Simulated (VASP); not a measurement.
# MoSeS in VASP: settings compared

MoSeS is run at these levels: PBE, LDA; tasks: single point.

All numbers are computed with VASP 6.6.1; they aren't measurements. Logs are shortened: lines on timing, memory, paths and dates and some standing lists are left out, and cuts for length are marked.

## 1. The cell of the first run

The cell holds a slab with vacuum, 3 atoms: a = 3.251 Å, b = 3.251 Å, c = 26.464 Å, α = 90.00°, β = 90.00°, γ = 120.00°.

## 2. Single point, PBE

INCAR reads:

```
SYSTEM = MoSeS
PREC = Accurate
ENCUT = 400
EDIFF = 1E-6
ISMEAR = 0
SIGMA = 0.02
LREAL = .FALSE.
LASPH = .TRUE.
NELM = 120
ALGO = Normal
ISIF = 2
LWAVE = .FALSE.
LCHARG = .FALSE.
LDIPOL = .TRUE.
IDIPOL = 3
DIPOL = 0.5 0.5 0.501
GGA = PE
NBANDS = 20
GGA_COMPAT = .FALSE.
NELMDL = -8
```

KPOINTS reads:

```
regular mesh
0
G
  6 6 1
  0 0 0
```

POSCAR reads:

```
MoSeS
1.0
    3.2512252150      0.0000000000      0.0000000000
   -1.6256126070      2.8156436300      0.0000000000
    0.0000000000      0.0000000000     26.4637467560
Mo Se S
1 1 1
Direct
    0.0000000000      0.0000000000      0.5033200088
    0.3333333333      0.6666666667      0.4389377210
    0.3333333333      0.6666666667      0.5610622790
```

Potentials or basis: VASP PAW PBE potentials, release 64 (Mo_sv, Se, S).

Launch:

```sh
$ cat potpaw_PBE.64/Mo_sv/POTCAR potpaw_PBE.64/Se/POTCAR potpaw_PBE.64/S/POTCAR > POTCAR
$ mpirun -np 1 vasp_std > vasp.out
```

OUTCAR:

```text
SYSTEM = MoSeS
   PREC = Accurate
   ENCUT = 400
   EDIFF = 1E-6
   ISMEAR = 0
   LREAL = .FALSE.
   LASPH = .TRUE.
   NELM = 120
   ISIF = 2
   GGA = PE
   NELMDL = -8

 ion  position               nearest neighbor table
   1  0.000  0.000  0.503-   3 2.42   3 2.42   3 2.42   2 2.54   2 2.54   2 2.54
   2  0.333  0.667  0.439-   1 2.54   1 2.54   1 2.54
   3  0.333  0.667  0.561-   1 2.42   1 2.42   1 2.42

  LATTYP: Found a hexagonal cell.
 ALAT       =     3.2512252150
 C/A-ratio  =     8.1396227594

  Lattice vectors:

 A1 = (   3.2512252150,   0.0000000000,   0.0000000000)
 A2 = (  -1.6256126070,   2.8156436300,   0.0000000000)
 A3 = (   0.0000000000,   0.0000000000,  26.4637467560)

Analysis of symmetry for initial positions (statically):
=====================================================================
 Subroutine PRICEL returns:
 Original cell was already a primitive cell.

 Routine SETGRP: Setting up the symmetry group for a
 hexagonal supercell.

 Subroutine GETGRP returns: Found  6 space group operations
 (whereof  6 operations were pure point group operations)
 out of a pool of 24 trial point group operations.

The static configuration has the point symmetry C_3v.

Analysis of symmetry for dynamics (positions and initial velocities):
=====================================================================
 Subroutine PRICEL returns:
 Original cell was already a primitive cell.

 Routine SETGRP: Setting up the symmetry group for a
 hexagonal supercell.

 Subroutine GETGRP returns: Found  6 space group operations
 (whereof  6 operations were pure point group operations)
 out of a pool of 24 trial point group operations.

The dynamic configuration has the point symmetry C_3v.

 Subroutine INISYM returns: Found  6 space group operations
 (whereof  6 operations are pure point group operations),
 and found     1 'primitive' translations

----------------------------------------------------------------------------------------

                                     Primitive cell

  volume of cell :     242.2569

  direct lattice vectors                    reciprocal lattice vectors
     3.251225215  0.000000000  0.000000000     0.307576355  0.177579291  0.000000000
    -1.625612607  2.815643630  0.000000000     0.000000000  0.355158582  0.000000000
     0.000000000  0.000000000 26.463746756     0.000000000  0.000000000  0.037787544

  length of vectors
     3.251225215  3.251225215 26.463746756     0.355158582  0.355158582  0.037787544

  position of ions in fractional coordinates (direct lattice)
     0.000000000  0.000000000  0.503320009
     0.333333333  0.666666667  0.438937721
     0.333333333  0.666666667  0.561062279

  ion indices of the primitive-cell ions
   primitive index   ion index
                 1           1
                 2           2
                 3           3

----------------------------------------------------------------------------------------

 KPOINTS: regular mesh

Automatic generation of k-mesh.
 Grid dimensions read from file:
 generate k-points for:    6    6    1

 Generating k-lattice:

  Cartesian coordinates                     Fractional coordinates (reciprocal lattice)
     0.051262726  0.029596549  0.000000000     0.166666667  0.000000000  0.000000000
     0.000000000  0.059193097  0.000000000     0.000000000  0.166666667  0.000000000
     0.000000000  0.000000000  0.037787544     0.000000000  0.000000000  1.000000000

  Length of vectors
     0.059193097  0.059193097  0.037787544

  Shift w.r.t. Gamma in fractional coordinates (k-lattice)
     0.000000000  0.000000000  0.000000000

 Subroutine IBZKPT returns following result:
 ===========================================

 Found      7 irreducible k-points:

 Following reciprocal coordinates:
            Coordinates               Weight
  0.000000  0.000000  0.000000      1.000000
  0.166667 -0.000000  0.000000      6.000000
  0.333333 -0.000000  0.000000      6.000000
  0.500000 -0.000000  0.000000      3.000000
  0.166667  0.166667  0.000000      6.000000
  0.333333  0.166667  0.000000     12.000000
  0.333333  0.333333  0.000000      2.000000
   k-points           NKPTS =      7   k-points in BZ     NKDIM =      7   number of bands    NBANDS=     20
   number of dos      NEDOS =    301   number of ions     NIONS =      3
   total plane-waves  NPLWV = 103680
   dimension x,y,z NGX =    24 NGY =   24 NGZ =  180
   dimension x,y,z NGXF=    48 NGYF=   48 NGZF=  360
   ions per type =               1   1   1
   NGX,Y,Z   is equivalent  to a cutoff of  12.27, 12.27, 11.31 a.u.
   NGXF,Y,Z  is equivalent  to a cutoff of  24.54, 24.54, 22.62 a.u.
 SYSTEM =  MoSeS
   PREC   = accura    normal or accurate (medium, high low for compatibility)
   ISTART =      0    job   : 0-new  1-cont  2-samecut
   ICHARG =      2    charge: 1-file 2-atom 10-const
   ISPIN  =      1    spin polarized calculation?
   LNONCOLLINEAR =      F non collinear calculations
   LSORBIT =      F    spin-orbit coupling
   LASPH  =      T    aspherical Exc in radial PAW
   ENCUT  =  400.0 eV  29.40 Ry    5.42 a.u.   5.30  5.30 43.16*2*pi/ulx,y,z
   NELM   =    120;   NELMIN=  2; NELMDL= -8     # of ELM steps
   EDIFF  = 0.1E-05   stopping-criterion for ELM
   LREAL  =      F    real-space projection
   EDIFFG = 0.1E-04   stopping-criterion for IOM
   NSW    =      0    number of steps for IOM
   IBRION =     -1    ionic relax: 0-MD 1-quasi-New 2-CG
   NFREE  =      0    steps in history (QN), initial steepest desc. (CG)
   ISIF   =      2    stress and relaxation
   ISYM   =      2    0-nonsym 1-usesym 2-fastsym
   POTIM  = 0.5000    time-step for ionic-motion
   TEBEG  =    0.0;   TEEND  =   0.0 temperature during run
   PSTRESS=    0.0 pullay stress
   NELECT =      26.0000    total number of electrons
   NUPDOWN=      -1.0000    fix difference up-down
   EMIN   =  10.00;   EMAX   =-10.00  energy-range for DOS
   EFERMI =   0.00;   METHOD = LEGACY
   ISMEAR =     0;   SIGMA  =   0.02  broadening in eV -4-tet -1-fermi 0-gaus
   EFERMI_NEDOS =   21; number of points for ismear=-14 and -15
   IALGO  =     38    algorithm
   IMIX   =      4    mixing-type and parameters
     AMIX     =   0.40;   BMIX     =  1.00
     AMIX_MAG =   1.60;   BMIX_MAG =  1.00
  volume/ion in A,a.u.               =      80.75       544.94
  Fermi-wavevector in a.u.,A,eV,Ry     =   0.777990  1.470188  8.235174  0.605268
  Thomas-Fermi vector in A             =   1.880792
   LORBIT       =      0    0 simple, 1 ext, 2 COOP (PROOUT), +10 PAW based schemes
   GGA     = PE    functional components
   LHFCALC =     F    Hartree Fock is set to
   AEXX    =    0.0000 exact exchange contribution
   IVDW    =     0    specifies the selected vdW correction
   LEPSILON=     F    determine dielectric tensor
   LRPA    =     F    only Hartree local field effects (RPA)
 non-spin polarized calculation
 Gauss-broadening in eV      SIGMA  =   0.02
  energy-cutoff  :      400.00
  volume of cell :      242.26
 maximum number of plane-waves:      4435
 NGX is ok and might be reduce to    24
   NGX = 11   NGY = 11   NGZ = 87

 dipolmoment           0.000000      0.000000     -0.000019 electrons x Angstroem

 number of electron      25.9999999 magnetization

 dipolmoment           0.000000      0.000000      0.036804 electrons x Angstroem

 Free energy of the ion-electron system (eV)
  ---------------------------------------------------
  ext. energy  EPLUGINS =         0.00000000
  ---------------------------------------------------
  free energy    TOTEN  =       -20.88944138 eV

  energy without entropy =      -20.88944138  energy(sigma->0) =      -20.88944138

 E-fermi :  -2.6560     XC(G=0):  -2.9533

 val. band max:       -2.8036564350   @ k =   0.0000   0.0000   0.0000
 cond. band min:      -1.2414193140   @ k =   0.3333   0.3333   0.0000
 fundamental gap:      1.5622371210
 Fermi energy:        -2.6559837070

 k-point     1 :       0.0000    0.0000    0.0000
  band No.  band energies     occupation
      1     -63.6273      2.00000
      2     -37.7752      2.00000
      3     -37.5895      2.00000
      4     -37.5895      2.00000
      5     -16.9795      2.00000
      6     -15.6865      2.00000
[... 12 lines left out ...]
     19       2.7251      0.00000
     20       2.8083      0.00000

 k-point     2 :       0.1667   -0.0000    0.0000
  band No.  band energies     occupation
      1     -63.6203      2.00000
      2     -37.7601      2.00000
      3     -37.6654      2.00000
      4     -37.6071      2.00000
      5     -16.6055      2.00000
      6     -15.5039      2.00000
[... 12 lines left out ...]
     19       3.3132      0.00000
     20       3.3336      0.00000

 k-point     3 :       0.3333   -0.0000    0.0000
  band No.  band energies     occupation
      1     -63.6062      2.00000
      2     -37.8141      2.00000
      3     -37.7296      2.00000
      4     -37.6418      2.00000
      5     -15.7228      2.00000
      6     -15.0868      2.00000
[... 12 lines left out ...]
     19       4.5126      0.00000
     20       4.7190      0.00000

 k-point     4 :       0.5000   -0.0000    0.0000
  band No.  band energies     occupation
      1     -63.5991      2.00000
      2     -37.8871      2.00000
      3     -37.7143      2.00000
      4     -37.6590      2.00000
      5     -15.1721      2.00000
      6     -14.8370      2.00000
[... 12 lines left out ...]
     19       4.9022      0.00000
     20       5.0326      0.00000

 k-point     5 :       0.1667    0.1667    0.0000
  band No.  band energies     occupation
      1     -63.6097      2.00000
      2     -37.7633      2.00000
      3     -37.7372      2.00000
      4     -37.6473      2.00000
      5     -15.9690      2.00000
      6     -15.1974      2.00000
[... 12 lines left out ...]
     19       4.2530      0.00000
     20       4.3717      0.00000

 k-point     6 :       0.3333    0.1667    0.0000
  band No.  band energies     occupation
      1     -63.5991      2.00000
      2     -37.8499      2.00000
      3     -37.7144      2.00000
      4     -37.6971      2.00000
      5     -15.1940      2.00000
      6     -14.8303      2.00000
[... 12 lines left out ...]
     19       5.1966      0.00000
     20       5.7379      0.00000

 k-point     7 :       0.3333    0.3333    0.0000
  band No.  band energies     occupation
      1     -63.5955      2.00000
      2     -37.8141      2.00000
      3     -37.7792      2.00000
      4     -37.7067      2.00000
      5     -14.9141      2.00000
      6     -14.6769      2.00000
[... 12 lines left out ...]
     19       4.3580      0.00000
     20       6.5757      0.00000

------------------------ aborting loop because EDIFF is reached ----------------------------------------

 vacuum level on the upper side and lower side of the slab       (xc-potential included)         0.347        -0.365

  FORCE on cell =-STRESS in cart. coord.  units (eV):
  Direction    XX          YY          ZZ          XY          YZ          ZX
  --------------------------------------------------------------------------------------
  -------------------------------------------------------------------------------------
  Total       -0.0740474     -0.0740474     -0.0528988     -0.0000000     -0.0000000      0.0000000
  in kB       -0.4897157     -0.4897157     -0.3498487     -0.0000000     -0.0000000      0.0000000
  external PRESSURE =      -0.4430934 kB  Pullay stress =       0.0000000 kB

 VOLUME and BASIS-vectors are now :
 -----------------------------------------------------------------------------
  energy-cutoff  :      400.00
  volume of cell :      242.26
      direct lattice vectors                 reciprocal lattice vectors
     3.251225215  0.000000000  0.000000000     0.307576355  0.177579291  0.000000000
    -1.625612607  2.815643630  0.000000000     0.000000000  0.355158582  0.000000000
     0.000000000  0.000000000 26.463746756     0.000000000  0.000000000  0.037787544

 POSITION                                       TOTAL-FORCE (eV/Angst)
 -----------------------------------------------------------------------------------
      0.00000      0.00000     13.31973         0.000000     -0.000000      0.045441
      0.00000      1.87710     11.61594        -0.000000     -0.000000     -0.042700
      0.00000      1.87710     14.84781        -0.000000      0.000000     -0.002741
 -----------------------------------------------------------------------------------
    total drift:                                0.000000     -0.000000      0.000599

  FREE ENERGIE OF THE ION-ELECTRON SYSTEM (eV)
  ---------------------------------------------------
  free  energy   TOTEN  =       -20.8894413791 eV

  energy  without entropy=      -20.8894413791  energy(sigma->0) =      -20.88944138

 vacuum level on the upper side and lower side of the slab         3.189         2.460
```

Wall time 33 s (1 thread of Intel Xeon Platinum 8488C (Sapphire Rapids), shared host); peak memory 0.3 GiB.

What came out:

```
Free energy            : -20.8894 eV
Largest force          : 0.045 eV/Å
Band gap on the k mesh : 1.56 eV
```

Forces on the atoms (eV/Å):
```
Mo   0.000  0.000  0.045
Se   0.000  0.000 -0.043
S    0.000  0.000 -0.003
```

## 3. Single point, PBE

This run uses another cell than the first one.

INCAR reads:

```
SYSTEM = MoSeS
ALGO = Normal
DIPOL = 0.5 0.5 0.502
EDIFF = 1E-6
ENCUT = 400
GGA = PE
GGA_COMPAT = .False.
IDIPOL = 3
ISIF = 2
ISMEAR = 0
LASPH = .True.
LCHARG = .False.
LDIPOL = .True.
LREAL = .False.
LWAVE = .False.
NBANDS = 20
NELM = 120
NELMDL = -8
PREC = Accurate
SIGMA = 0.02
```

KPOINTS reads:

```
k-points
0
Gamma
  12 12 1
  0 0 0
```

POSCAR reads:

```
MoSeS
1.0
    3.2512252150      0.0000000000      0.0000000000
   -1.6256126070      2.8156436300      0.0000000000
    0.0000000000      0.0000000000     12.2318733780
Mo Se S
1 1 1
Direct
    0.0000000000      0.0000000000      0.5071828632
    0.3333333333      0.6666666667      0.3678913165
    0.3333333333      0.6666666667      0.6321086835
```

Potentials or basis: VASP PAW PBE potentials, release 64 (Mo_sv, Se, S).

Launch:

```sh
$ cat potpaw_PBE.64/Mo_sv/POTCAR potpaw_PBE.64/Se/POTCAR potpaw_PBE.64/S/POTCAR > POTCAR
$ mpirun -np 1 vasp_std > vasp.out
```

It took 29 s on 1 thread of Intel Xeon Platinum 8488C (Sapphire Rapids), shared host; peak memory 0.21 GiB.

The run converged. Its results:

```
Free energy            : -20.8895 eV
Largest force          : 0.043 eV/Å
Band gap on the k mesh : 1.56 eV
```

Forces on the atoms (eV/Å):
```
Mo   0.000  0.000  0.043
Se   0.000  0.000 -0.038
S    0.000  0.000 -0.005
```

Levels at points of the mesh, in eV from the valence-band top:
```
           k point  band 11  band 12  band 13  band 14  band 15  band 16
(0.00, 0.00, 0.00)    -1.19    -1.19     0.00     2.80     2.80     3.14
(0.50, 0.00, 0.00)    -1.86    -0.76    -0.61     2.08     2.50     3.69
```

## 4. Single point, PBE

INCAR reads:

```
SYSTEM = MoSeS
ALGO = Normal
DIPOL = 0.5 0.5 0.501
EDIFF = 1E-6
ENCUT = 400
GGA = PE
GGA_COMPAT = .FALSE.
IDIPOL = 3
ISIF = 2
ISMEAR = 0
LASPH = .TRUE.
LCHARG = .TRUE.
LDIPOL = .TRUE.
LELF = .TRUE.
LREAL = .FALSE.
LVACPOTAV = .TRUE.
LVHAR = .TRUE.
LWAVE = .FALSE.
NBANDS = 20
NELM = 120
NELMDL = -8
PREC = Accurate
SIGMA = 0.02
```

KPOINTS reads:

```
k-points
0
G
  9 9 1
  0 0 0
```

POSCAR reads:

```
MoSeS
1.0
    3.2512252150      0.0000000000      0.0000000000
   -1.6256126070      2.8156436300      0.0000000000
    0.0000000000      0.0000000000     26.4637467560
Mo Se S
1 1 1
Direct
    0.0000000000      0.0000000000      0.5033200088
    0.3333333333      0.6666666667      0.4389377210
    0.3333333333      0.6666666667      0.5610622790
```

Launch:

```sh
$ cat potpaw_PBE.64/Mo_sv/POTCAR potpaw_PBE.64/Se/POTCAR potpaw_PBE.64/S/POTCAR > POTCAR
$ mpirun -np 1 vasp_std > vasp.out
```

Run time: 61 s. Hardware: 1 thread of Intel Xeon Platinum 8488C (Sapphire Rapids), shared host; peak memory 0.29 GiB.

Results (log left out):

```
Free energy            : -20.8904 eV
Largest force          : 0.044 eV/Å
Band gap on the k mesh : 1.56 eV (least direct gap 1.57 eV)
```

Forces on the atoms (eV/Å):
```
Mo   0.000  0.000  0.044
Se   0.000  0.000 -0.039
S    0.000  0.000 -0.005
```

Levels at points of the mesh, in eV from the valence-band top:
| k point | band 11 | band 12 | band 13 | band 14 | band 15 | band 16 |
| --- | --- | --- | --- | --- | --- | --- |
| (0.00, 0.00, 0.00) | -1.19 | -1.19 | 0.00 | 2.80 | 2.80 | 3.13 |

## 5. Single point, PBE

This run uses another cell than the first one.

INCAR reads:

```
  ALGO = Normal
  DIPOL = 0.5 0.5 0.502
  EDIFF = 1E-6
  ENCUT = 400
  GGA = PE
  GGA_COMPAT = F
  IDIPOL = 3
  ISIF = 2
  ISMEAR = 0
  LASPH = T
  LCHARG = T
  LDIPOL = T
  LELF = T
  LREAL = F
  LVACPOTAV = T
  LVHAR = T
  LWAVE = F
  NBANDS = 20
  NELM = 120
  NELMDL = -8
  PREC = Accurate
  SIGMA = 0.02
```

KPOINTS reads:

```
k-points
0
Gamma
  12 12 1
```

POSCAR reads:

```
MoSeS
1.0
    3.2512252150      0.0000000000      0.0000000000
   -1.6256126070      2.8156436300      0.0000000000
    0.0000000000      0.0000000000     19.2318733780
Mo Se S
1 1 1
Direct
    0.0000000000      0.0000000000      0.5045684511
    0.3333333333      0.6666666667      0.4159761165
    0.3333333333      0.6666666667      0.5840238835
```

Launch:

```sh
$ cat potpaw_PBE.64/Mo_sv/POTCAR potpaw_PBE.64/Se/POTCAR potpaw_PBE.64/S/POTCAR > POTCAR
$ mpirun -np 1 vasp_std > vasp.out
```

Run time: 62 s. Hardware: 1 thread of Intel Xeon Platinum 8488C (Sapphire Rapids), shared host; peak memory 0.25 GiB.

It converged, with:

- Free energy: -20.8902 eV
- Largest force: 0.043 eV/Å
- Band gap on the k mesh: 1.56 eV (least direct gap 1.57 eV)

Forces in eV/Å, atoms in the order of the input:
```
Mo   0.000  0.000  0.043
Se   0.000  0.000 -0.038
S    0.000  0.000 -0.005
```

Levels at points of the mesh, in eV from the valence-band top:
| k point | band 11 | band 12 | band 13 | band 14 | band 15 | band 16 |
| --- | --- | --- | --- | --- | --- | --- |
| (0.00, 0.00, 0.00) | -1.19 | -1.19 | 0.00 | 2.80 | 2.80 | 3.13 |
| (0.50, 0.00, 0.00) | -1.86 | -0.76 | -0.61 | 2.08 | 2.50 | 3.68 |

## 6. Single point, LDA

This run uses another cell than the first one.

INCAR reads:

```
ALGO = Normal
DIPOL = 0.5 0.5 0.501
EDIFF = 1E-6
ENCUT = 400
GGA_COMPAT = False
IDIPOL = 3
ISIF = 2
ISMEAR = 0
LASPH = True
LCHARG = True
LDIPOL = True
LELF = True
LREAL = False
LVACPOTAV = True
LVHAR = True
LWAVE = False
NBANDS = 20
NELM = 120
NELMDL = -8
PREC = Accurate
SIGMA = 0.02
```

KPOINTS is that of step 5.

POSCAR reads:

```
MoSeS
1.0
    3.1814037360      0.0000000000      0.0000000000
   -1.5907018680      2.7551764550      0.0000000000
    0.0000000000      0.0000000000     26.4174033470
Mo Se S
1 1 1
Direct
    0.0000000000      0.0000000000      0.5032400625
    0.3333333333      0.6666666667      0.4392691698
    0.3333333333      0.6666666667      0.5607308302
```

Potentials or basis: VASP PAW LDA potentials, release 64 (Mo_sv, Se, S).

Launch:

```sh
$ cat potpaw_LDA.64/Mo_sv/POTCAR potpaw_LDA.64/Se/POTCAR potpaw_LDA.64/S/POTCAR > POTCAR
$ mpirun -np 1 vasp_std > vasp.out
```

Run time: 78 s. Hardware: 1 thread of Intel Xeon Platinum 8488C (Sapphire Rapids), shared host; peak memory 0.27 GiB.

The run converged. Its results:

```
Free energy            : -23.4122 eV
Largest force          : 0.083 eV/Å
Band gap on the k mesh : 1.76 eV
```

Forces on the atoms (eV/Å):
```
Mo   0.000  0.000  0.063
Se   0.000  0.000 -0.083
S    0.000  0.000  0.020
```

Levels at points of the mesh, in eV from the valence-band top:
```tsv
k point	band 10	band 11	band 12	band 13	band 14	band 15	band 16	band 17
(0.00, 0.00, 0.00)	-2.02	-1.15	-1.15	-0.10	3.03	3.03	3.41	3.41
(0.50, 0.00, 0.00)	-3.03	-1.92	-0.62	-0.61	2.31	2.71	3.84	4.46
```

## 7. Summary

| level | potentials or basis | cell | k mesh | gap on the mesh (eV) | largest force (eV/Å) |
| --- | --- | --- | --- | --- | --- |
| PBE | VASP PAW PBE potentials, release 64 (Mo_sv, Se, S) | a = 3.251, b = 3.251, c = 26.464 Å, angles 90.0, 90.0, 120.0°, 3 atoms | 6 × 6 × 1 | 1.56 | 0.05 |
| PBE | VASP PAW PBE potentials, release 64 (Mo_sv, Se, S) | a = 3.251, b = 3.251, c = 12.232 Å, angles 90.0, 90.0, 120.0°, 3 atoms | 12 × 12 × 1 | 1.56 | 0.04 |
| PBE | VASP PAW PBE potentials, release 64 (Mo_sv, Se, S) | a = 3.251, b = 3.251, c = 26.464 Å, angles 90.0, 90.0, 120.0°, 3 atoms | 9 × 9 × 1 | 1.56 | 0.04 |
| PBE | VASP PAW PBE potentials, release 64 (Mo_sv, Se, S) | a = 3.251, b = 3.251, c = 19.232 Å, angles 90.0, 90.0, 120.0°, 3 atoms | 12 × 12 × 1 | 1.56 | 0.04 |
| LDA | VASP PAW LDA potentials, release 64 (Mo_sv, Se, S) | a = 3.181, b = 3.181, c = 26.417 Å, angles 90.0, 90.0, 120.0°, 3 atoms | 12 × 12 × 1 | 1.76 | 0.08 |

Alike in all rows: task single point; no spin polarisation; cutoff (eV) 400; smearing gaussian 0.02 eV.

Total energies depend on the potentials used, so only differences within one code and one set of settings carry meaning.
